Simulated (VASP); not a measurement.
# Zn2C (fluorite type) in VASP: notebook

Zn2C (fluorite type) is run at these levels: PBE; tasks: electric field gradients.

Program: VASP 6.6.1. These are calculated values, not measurements. Logs are shortened: lines on timing, memory, paths and dates and some standing lists are left out, and cuts for length are marked.

## 1. The cell of the first run

Symmetry: Immm, No. 71, orthorhombic system. The conventional cell has a = 3.656 Å, b = 3.711 Å, c = 5.209 Å, α = 90.00°, β = 90.00°, γ = 90.00°. C (site symmetry mmm) has 8 Zn at 2.24 to 2.27 Å within 3.0 Å. Within 3.0 Å of Zn (site symmetry mm2) lie 4 C at 2.24 to 2.27 Å and 6 Zn at 2.60 Å.

## 2. Electric field gradients, PBE

INCAR

```
SYSTEM = Zn2C
PREC = Accurate
ENCUT = 520
EDIFF = 1E-8
ISMEAR = -1
SIGMA = 0.08
LREAL = .FALSE.
LASPH = .TRUE.
NELM = 80
ALGO = Normal
ISIF = 2
LWAVE = .FALSE.
LCHARG = .FALSE.
GGA = PE
LEFG = .TRUE.
ISYM = 0
NBANDS = 21
```

KPOINTS

```
Automatic mesh
0
Gamma
  11 11 11
  0.5 0.5 0.5
```

POSCAR

```
Zn2C
1.0
   -0.0195331916      2.6044255414      2.6044255414
    2.6044255414     -0.0195331916      2.6044255414
    2.5848923498      2.5848923498      0.0000000000
C Zn
1 2
Direct
    0.0000000000      0.0000000000      0.0000000000
    0.2500000000      0.2500000000      0.2500000000
    0.7500000000      0.7500000000      0.7500000000
```

Potentials or basis: VASP PAW PBE potentials, release 64 (C, Zn).

Launch:

```console
> cat potpaw_PBE.64/C/POTCAR potpaw_PBE.64/Zn/POTCAR > POTCAR
> mpirun -np 1 vasp_std > vasp.out
```

OUTCAR:

```text
SYSTEM = Zn2C
   PREC = Accurate
   ENCUT = 520
   EDIFF = 1E-8
   ISMEAR = -1
   LREAL = .FALSE.
   LASPH = .TRUE.
   NELM = 80
   ISIF = 2
   GGA = PE
   ISYM = 0

 ion  position               nearest neighbor table
   1  0.000  0.000  0.000-   3 2.24   2 2.24   3 2.24   2 2.24   3 2.27   3 2.27   2 2.27   2 2.27

   2  0.250  0.250  0.250-   1 2.24   1 2.24   1 2.27   1 2.27   3 2.60   3 2.60   3 2.60   3 2.60
                             3 2.60   3 2.60
   3  0.750  0.750  0.750-   1 2.24   1 2.24   1 2.27   1 2.27   2 2.60   2 2.60   2 2.60   2 2.60
                             2 2.60   2 2.60

IMPORTANT INFORMATION: All symmetrisations will be switched off!
NOSYMM: (Re-)initialisation of all symmetry stuff for point group C_1.

----------------------------------------------------------------------------------------

                                     Primitive cell

  volume of cell :      35.3298

  direct lattice vectors                    reciprocal lattice vectors
    -0.019533192  2.604425541  2.604425541    -0.190551777  0.190551777  0.191980916
     2.604425541 -0.019533192  2.604425541     0.190551777 -0.190551777  0.191980916
     2.584892350  2.584892350  0.000000000     0.193431653  0.193431653 -0.191980916

  length of vectors
     3.683265718  3.683265718  3.655589818     0.330872531  0.330872531  0.334197966

  position of ions in fractional coordinates (direct lattice)
     0.000000000  0.000000000  0.000000000
     0.250000000  0.250000000  0.250000000
     0.750000000  0.750000000  0.750000000

  ion indices of the primitive-cell ions
   primitive index   ion index
                 1           1
                 2           2
                 3           3

----------------------------------------------------------------------------------------

 KPOINTS: Automatic mesh

Automatic generation of k-mesh.
 Grid dimensions read from file:
 generate k-points for:   11   11   11

 Generating k-lattice:

  Cartesian coordinates                     Fractional coordinates (reciprocal lattice)
    -0.017322889  0.017322889  0.017452811     0.090909091  0.000000000  0.000000000
     0.017322889 -0.017322889  0.017452811     0.000000000  0.090909091  0.000000000
     0.017584696  0.017584696 -0.017452811     0.000000000  0.000000000  0.090909091

  Length of vectors
     0.030079321  0.030079321  0.030381633

  Shift w.r.t. Gamma in fractional coordinates (k-lattice)
     0.500000000  0.500000000  0.500000000

 Subroutine IBZKPT returns following result:
 ===========================================

 Found   1332 irreducible k-points:

 Following reciprocal coordinates:
            Coordinates               Weight
  0.045455  0.045455  0.045455      2.000000
  0.000000  0.000000  0.045455      2.000000
  0.136364  0.045455  0.045455      2.000000
 -0.090909  0.000000  0.045455      2.000000
 -0.045455 -0.136364 -0.045455      2.000000
  0.000000  0.090909 -0.045455      2.000000
[... 16 lines left out ...]
 -0.409091  0.045455  0.045455      2.000000
  0.454545 -0.000000  0.045455      2.000000
 [... further k-points ...]
   k-points           NKPTS =   1332   k-points in BZ     NKDIM =   1332   number of bands    NBANDS=     21
   number of dos      NEDOS =    301   number of ions     NIONS =      3
   total plane-waves  NPLWV =  21952
   dimension x,y,z NGX =    28 NGY =   28 NGZ =   28
   dimension x,y,z NGXF=    56 NGYF=   56 NGZF=   56
   ions per type =               1   2
   NGX,Y,Z   is equivalent  to a cutoff of  12.64, 12.64, 12.73 a.u.
   NGXF,Y,Z  is equivalent  to a cutoff of  25.28, 25.28, 25.47 a.u.
 SYSTEM =  Zn2C
   PREC   = accura    normal or accurate (medium, high low for compatibility)
   ISTART =      0    job   : 0-new  1-cont  2-samecut
   ICHARG =      2    charge: 1-file 2-atom 10-const
   ISPIN  =      1    spin polarized calculation?
   LNONCOLLINEAR =      F non collinear calculations
   LSORBIT =      F    spin-orbit coupling
   LASPH  =      T    aspherical Exc in radial PAW
   ENCUT  =  520.0 eV  38.22 Ry    6.18 a.u.   6.85  6.85  6.80*2*pi/ulx,y,z
   NELM   =     80;   NELMIN=  2; NELMDL= -5     # of ELM steps
   EDIFF  = 0.1E-07   stopping-criterion for ELM
   LREAL  =      F    real-space projection
   EDIFFG = 0.1E-06   stopping-criterion for IOM
   NSW    =      0    number of steps for IOM
   IBRION =     -1    ionic relax: 0-MD 1-quasi-New 2-CG
   NFREE  =      0    steps in history (QN), initial steepest desc. (CG)
   ISIF   =      2    stress and relaxation
   ISYM   =      0    0-nonsym 1-usesym 2-fastsym
   POTIM  = 0.5000    time-step for ionic-motion
   TEBEG  =    0.0;   TEEND  =   0.0 temperature during run
   PSTRESS=    0.0 pullay stress
   NELECT =      28.0000    total number of electrons
   NUPDOWN=      -1.0000    fix difference up-down
   EMIN   =  10.00;   EMAX   =-10.00  energy-range for DOS
   EFERMI =   0.00;   METHOD = LEGACY
   ISMEAR =    -1;   SIGMA  =   0.08  broadening in eV -4-tet -1-fermi 0-gaus
   EFERMI_NEDOS =   21; number of points for ismear=-14 and -15
   IALGO  =     38    algorithm
   IMIX   =      4    mixing-type and parameters
     AMIX     =   0.40;   BMIX     =  1.00
     AMIX_MAG =   1.60;   BMIX_MAG =  1.00
  volume/ion in A,a.u.               =      11.78        79.47
  Fermi-wavevector in a.u.,A,eV,Ry     =   1.515004  2.862942 31.228586  2.295236
  Thomas-Fermi vector in A             =   2.624586
   LORBIT       =      0    0 simple, 1 ext, 2 COOP (PROOUT), +10 PAW based schemes
   GGA     = PE    functional components
   LHFCALC =     F    Hartree Fock is set to
   AEXX    =    0.0000 exact exchange contribution
   IVDW    =     0    specifies the selected vdW correction
   LEPSILON=     F    determine dielectric tensor
   LRPA    =     F    only Hartree local field effects (RPA)
 non-spin polarized calculation
  energy-cutoff  :      520.00
  volume of cell :       35.33
 maximum number of plane-waves:       963
   NGX = 13   NGY = 13   NGZ = 13

 number of electron      27.9999976 magnetization

 Free energy of the ion-electron system (eV)
  ---------------------------------------------------
  ext. energy  EPLUGINS =         0.00000000
  ---------------------------------------------------
  free energy    TOTEN  =        -9.27279480 eV

  energy without entropy =       -9.27240652  energy(sigma->0) =       -9.27260066

 E-fermi :   4.6155     XC(G=0): -11.9127

 val. band max:        4.3755496872   @ k =   0.0455   0.0455   0.0455
 cond. band min:       4.7311819865   @ k =   0.0455   0.0455   0.0455
 fundamental gap:      0.3556322994
 Fermi energy:         4.6154900629

 k-point     1 :       0.0455    0.0455    0.0455
  band No.  band energies     occupation
      1      -9.3710      2.00000
      2      -4.1625      2.00000
      3      -4.1619      2.00000
      4      -4.1541      2.00000
      5      -3.9719      2.00000
      6      -3.9716      2.00000
[... 13 lines left out ...]
     20      15.1023      0.00000
     21      15.1554      0.00000

 k-point     2 :       0.0000    0.0000    0.0455
  band No.  band energies     occupation
      1      -9.3710      2.00000
      2      -4.1625      2.00000
      3      -4.1619      2.00000
      4      -4.1541      2.00000
      5      -3.9719      2.00000
      6      -3.9716      2.00000
[... 13 lines left out ...]
     20      15.1023      0.00000
     21      15.1554      0.00000

 k-point     3 :       0.1364    0.0455    0.0455
  band No.  band energies     occupation
      1      -9.2324      2.00000
      2      -4.1848      2.00000
      3      -4.1365      2.00000
      4      -4.0968      2.00000
      5      -3.9447      2.00000
      6      -3.9195      2.00000
[... 13 lines left out ...]
     20      14.3193      0.00000
     21      14.5510      0.00000
[... 457 lines left out ...]
 k-point    23 :      -0.4091    0.0455    0.0455
  band No.  band energies     occupation
      1      -7.6914      2.00000
      2      -3.9550      2.00000
      3      -3.7227      2.00000
      4      -3.7110      2.00000
      5      -3.4194      2.00000
      6      -3.3778      2.00000
[... 13 lines left out ...]
     20      15.2538      0.00000
     21      15.9510      0.00000

 k-point    24 :       0.4545   -0.0000    0.0455
  band No.  band energies     occupation
      1      -7.6914      2.00000
      2      -3.9550      2.00000
      3      -3.7226      2.00000
      4      -3.7110      2.00000
      5      -3.4194      2.00000
      6      -3.3778      2.00000
[... 13 lines left out ...]
     20      15.2538      0.00000
     21      15.9510      0.00000

 [... further k-points ...]

------------------------ aborting loop because EDIFF is reached ----------------------------------------

  FORCE on cell =-STRESS in cart. coord.  units (eV):
  Direction    XX          YY          ZZ          XY          YZ          ZX
  --------------------------------------------------------------------------------------
  -------------------------------------------------------------------------------------
  Total        0.1446516      0.1446508      0.1388895      0.1835287      0.0000020      0.0000018
  in kB        6.5598295      6.5597931      6.2985207      8.3228717      0.0000922      0.0000829
  external PRESSURE =       6.4727145 kB  Pullay stress =       0.0000000 kB

 VOLUME and BASIS-vectors are now :
 -----------------------------------------------------------------------------
  energy-cutoff  :      520.00
  volume of cell :       35.33
      direct lattice vectors                 reciprocal lattice vectors
    -0.019533192  2.604425541  2.604425541    -0.190551777  0.190551777  0.191980916
     2.604425541 -0.019533192  2.604425541     0.190551777 -0.190551777  0.191980916
     2.584892350  2.584892350  0.000000000     0.193431653  0.193431653 -0.191980916

 POSITION                                       TOTAL-FORCE (eV/Angst)
 -----------------------------------------------------------------------------------
      0.00000      0.00000      0.00000         0.000000      0.000000     -0.000001
      1.29245      1.29245      1.30221         0.000015      0.000015     -0.002745
      3.87734      3.87734      3.90664        -0.000015     -0.000015      0.002746
 -----------------------------------------------------------------------------------
    total drift:                                0.000000      0.000000     -0.000000

  FREE ENERGIE OF THE ION-ELECTRON SYSTEM (eV)
  ---------------------------------------------------
  free  energy   TOTEN  =        -9.2727948013 eV

  energy  without entropy=       -9.2724065217  energy(sigma->0) =       -9.27260066

 Electric field gradients (V/A^2)
---------------------------------------------------------------------
 ion       V_xx      V_yy      V_zz      V_xy      V_xz      V_yz
---------------------------------------------------------------------
   1      -0.012    -0.012     0.024    -1.742     0.000     0.000
   2       0.001     0.001    -0.002    -3.727     0.004     0.004
   3       0.001     0.001    -0.002    -3.727     0.004     0.004
---------------------------------------------------------------------

 Electric field gradients after diagonalization (V/A^2)
 (convention: |V_zz| > |V_xx| > |V_yy|)
----------------------------------------------------------------------
 ion       V_xx      V_yy      V_zz     asymmetry (V_yy - V_xx)/ V_zz
----------------------------------------------------------------------
   1       1.730     0.024    -1.754       0.972
   2      -3.726    -0.002     3.728       0.999
   3      -3.726    -0.002     3.728       0.999
----------------------------------------------------------------------

           NMR quadrupolar parameters

 Cq : quadrupolar parameter    Cq=e*Q*V_zz/h
 eta: asymmetry parameters     (V_yy - V_xx)/ V_zz
 Q  : nuclear electric quadrupole moment in mb (millibarn)
----------------------------------------------------------------------
 ion       Cq(MHz)       eta       Q (mb)
----------------------------------------------------------------------
   1      -0.004       0.972       1.000
   2       0.009       0.999       1.000
   3       0.009       0.999       1.000
----------------------------------------------------------------------
```

It took 16 min on 1 thread of Intel Xeon (Emerald Rapids), shared host; peak memory 0.88 GiB.

What came out:

- Free energy: -9.2728 eV
- Pressure: 0.6 GPa
- Band gap on the k mesh: 0.36 eV
- Largest electric field gradient by atom: C -1.8; Zn +3.7 V/Å²

Forces on the atoms (eV/Å):
```
C    0.000  0.000  0.000
Zn   0.000  0.000 -0.003
Zn   0.000  0.000  0.003
```

Electric field gradients, principal values (V/Å²):
| atom | least | middle | greatest (by size) |
| --- | --- | --- | --- |
| 1 C | 0.024 | 1.730 | -1.754 |
| 2 Zn | -0.002 | -3.726 | 3.728 |
| 3 Zn | -0.002 | -3.726 | 3.728 |

Caveat: without QUAD_EFG the Cq values of the log hold for a quadrupole moment of 1 mb, not for the nuclei; a shifted mesh leaves out Γ, where band edges can lie.

## 3. Electric field gradients, PBE

INCAR

```
ALGO = Normal
EDIFF = 1E-8
ENCUT = 520
GGA = PE
GGA_COMPAT = F
ISIF = 2
ISMEAR = -1
LASPH = T
LCHARG = F
LEFG = T
LREAL = F
LWAVE = F
NBANDS = 21
NELM = 120
PREC = Accurate
SIGMA = 0.08
```

KPOINTS

```
k-points
0
Gamma
  11 11 11
```

POSCAR

```
Zn2C
1.0
    0.0000000000      2.6044255410      2.6044255410
    2.6044255410      0.0000000000      2.6044255410
    2.6044255410      2.6044255410      0.0000000000
C Zn
1 2
Direct
    0.0000000000      0.0000000000      0.0000000000
    0.2500000000      0.2500000000      0.2500000000
    0.7500000000      0.7500000000      0.7500000000
```

Potentials or basis: VASP PAW PBE potentials, release 64 (C, Zn).

Launch:

```console
> cat potpaw_PBE.64/C/POTCAR potpaw_PBE.64/Zn/POTCAR > POTCAR
> mpirun -np 1 vasp_std > vasp.out
```

OUTCAR:

```text
EDIFF = 1E-8
   ENCUT = 520
   GGA = PE
   ISIF = 2
   ISMEAR = -1
   LASPH = T
   LREAL = F
   NELM = 120
   PREC = Accurate

 ion  position               nearest neighbor table
   1  0.000  0.000  0.000-   3 2.26   3 2.26   3 2.26   2 2.26   3 2.26   2 2.26   2 2.26   2 2.26

   2  0.250  0.250  0.250-   1 2.26   1 2.26   1 2.26   1 2.26   3 2.60   3 2.60   3 2.60   3 2.60
                             3 2.60   3 2.60
   3  0.750  0.750  0.750-   1 2.26   1 2.26   1 2.26   1 2.26   2 2.60   2 2.60   2 2.60   2 2.60
                             2 2.60   2 2.60

  LATTYP: Found a face centered cubic cell.
 ALAT       =     5.2088510820

  Lattice vectors:

 A1 = (   0.0000000000,   2.6044255410,   2.6044255410)
 A2 = (   2.6044255410,   0.0000000000,   2.6044255410)
 A3 = (   2.6044255410,   2.6044255410,   0.0000000000)

Analysis of symmetry for initial positions (statically):
[... 774 lines left out ...]
     0.000000000  2.604425541  2.604425541    -0.191980916  0.191980916  0.191980916
     2.604425541  0.000000000  2.604425541     0.191980916 -0.191980916  0.191980916
     2.604425541  2.604425541  0.000000000     0.191980916  0.191980916 -0.191980916

 POSITION                                       TOTAL-FORCE (eV/Angst)
 -----------------------------------------------------------------------------------
      0.00000      0.00000      0.00000         0.000000      0.000000      0.000000
      1.30221      1.30221      1.30221         0.000000      0.000000      0.000000
      3.90664      3.90664      3.90664        -0.000000     -0.000000     -0.000000
 -----------------------------------------------------------------------------------
    total drift:                                0.000000      0.000000      0.000000

  FREE ENERGIE OF THE ION-ELECTRON SYSTEM (eV)
  ---------------------------------------------------
  free  energy   TOTEN  =        -9.2733433001 eV

  energy  without entropy=       -9.2727772154  energy(sigma->0) =       -9.27306026

 Electric field gradients (V/A^2)
---------------------------------------------------------------------
 ion       V_xx      V_yy      V_zz      V_xy      V_xz      V_yz
---------------------------------------------------------------------
   1      -0.000    -0.000     0.000     0.000     0.000     0.000
   2      -0.000    -0.000     0.000     0.004     0.004     0.004
   3       0.000    -0.000     0.000     0.004     0.004     0.004
---------------------------------------------------------------------

 Electric field gradients after diagonalization (V/A^2)
 (convention: |V_zz| > |V_xx| > |V_yy|)
----------------------------------------------------------------------
 ion       V_xx      V_yy      V_zz     asymmetry (V_yy - V_xx)/ V_zz
----------------------------------------------------------------------
   1      -0.000    -0.000     0.001       0.000
   2      -0.004    -0.004     0.008       0.000
   3      -0.004    -0.004     0.008       0.000
----------------------------------------------------------------------

           NMR quadrupolar parameters

 Cq : quadrupolar parameter    Cq=e*Q*V_zz/h
 eta: asymmetry parameters     (V_yy - V_xx)/ V_zz
 Q  : nuclear electric quadrupole moment in mb (millibarn)
----------------------------------------------------------------------
 ion       Cq(MHz)       eta       Q (mb)
----------------------------------------------------------------------
   1       0.000       0.000       1.000
   2       0.000       0.000       1.000
   3       0.000       0.000       1.000
----------------------------------------------------------------------
```

OSZICAR:

```text
N       E                     dE             d eps       ncg     rms          rms(c)
DAV:   1     0.143797471831E+03    0.14380E+03   -0.14078E+04  2400   0.205E+03
DAV:   2    -0.811559335019E+00   -0.14461E+03   -0.13833E+03  2387   0.329E+02
DAV:   3    -0.109787617007E+02   -0.10167E+02   -0.99894E+01  2637   0.867E+01
DAV:   4    -0.111557674014E+02   -0.17701E+00   -0.17683E+00  2552   0.110E+01
DAV:   5    -0.111568202381E+02   -0.10528E-02   -0.10528E-02  2652   0.805E-01    0.947E+00
DAV:   6    -0.928397928071E+01    0.18728E+01   -0.49604E+00  3414   0.496E+01    0.675E+00
DAV:   7    -0.929013436847E+01   -0.61551E-02   -0.80221E-01  2628   0.110E+01    0.357E+00
DAV:   8    -0.927542528816E+01    0.14709E-01   -0.52807E-02  2582   0.159E+00    0.105E+00
DAV:   9    -0.927333584120E+01    0.20894E-02   -0.31303E-03  3176   0.596E-01    0.142E-01
DAV:  10    -0.927331197049E+01    0.23871E-04   -0.10076E-03  3387   0.277E-01    0.608E-02
DAV:  11    -0.927334420922E+01   -0.32239E-04   -0.17937E-04  2552   0.115E-01    0.195E-02
DAV:  12    -0.927334389414E+01    0.31508E-06   -0.57658E-06  2609   0.264E-02    0.113E-02
DAV:  13    -0.927334349381E+01    0.40034E-06   -0.66517E-07  2652   0.617E-03    0.308E-03
DAV:  14    -0.927334329681E+01    0.19700E-06   -0.51513E-07  3435   0.619E-03    0.526E-04
DAV:  15    -0.927334330008E+01   -0.32683E-08   -0.58497E-08  2460   0.148E-03
   1 F= -.92733433E+01 E0= -.92730603E+01  d E =-.566085E-03
```

stdout:

```text
POSCAR found type information on POSCAR C Zn
 POSCAR found :  2 types and       3 ions
 scaLAPACK will be used
 LDA part: xc-table for (Slater+PW92), standard interpolation
 POSCAR, INCAR and KPOINTS ok, starting setup
 FFT: planning ... GRIDC
 FFT: planning ... GRID_SOFT
 FFT: planning ... GRID
 WAVECAR not read
 entering main loop
ion   1

ion   2

ion   3
```

It took 56 s on 1 thread of Intel Xeon (Emerald Rapids), shared host; peak memory 0.18 GiB.

What came out:

```yaml
Free_energy: -9.2733 eV
Pressure: 0.6 GPa
Band_gap_on_the_k_mesh: zero (filled and empty bands touch)
Largest_electric_field_gradient_by_atom: under 0.05 V/Å² on every atom
```

The gap in the log of VASP goes by the Fermi energy; the results here count the filled bands.